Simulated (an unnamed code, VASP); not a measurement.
Ir: VASP beside the unnamed code

```
CELL_PARAMETERS angstrom
0.00000 1.84141 2.14892
1.84141 0.00000 2.14892
1.84141 1.84141 0.00000
ATOMIC_POSITIONS crystal
Ir 0.00000 0.00000 0.00000
```

Alike in both runs: task single point; functional LDA; k mesh 22 × 22 × 22; occupations gaussian, width 0.15 eV; no spin polarisation.

```csv
,VASP,unnamed code
version,VASP 6.6.1,unnamed code
potentials or method,"VASP PAW LDA potentials, release 64 (Ir_sv_GW)","scalar-relativistic, plane waves, PAW"
plane-wave cutoff (eV),560,420
valence electrons in the cell,17,17
```

The unnamed code gave:

* gap on the k mesh at the Fermi level (eV): none
* pressure (GPa): -12.5
* traceless stress, the component that is largest in VASP (GPa): -32.82

Task: Which values does VASP return?

Result: gap on the k mesh at the Fermi level (eV): none; pressure (GPa): -12.9; traceless stress, the component that is largest in VASP (GPa): -32.78.

The unnamed code warns that its potentials were made for another functional, while VASP's fit it. LDA's correlation is that of Perdew and Zunger in VASP and of Perdew and Wang (1992) in the unnamed code. A gap of «none» marks a metal or a gap that the smearing closes.

Neither program's run includes spin-orbit coupling.

Cost of the runs:

- unnamed code: 8.6 s of wall time on 1 thread of an Intel Xeon Platinum 8223CL (Skylake/Cascade Lake), started by `dft run input.yaml --threads 1 --pin off --max-ram 2048MiB --backend cpu --events-out ev --progress --plain --runs-dir out`.

Each time is that of a single run on a shared host, so it is rough. A run may also have computed things that aren't shown. The unnamed code was a development build. These times show the scale of the cost.
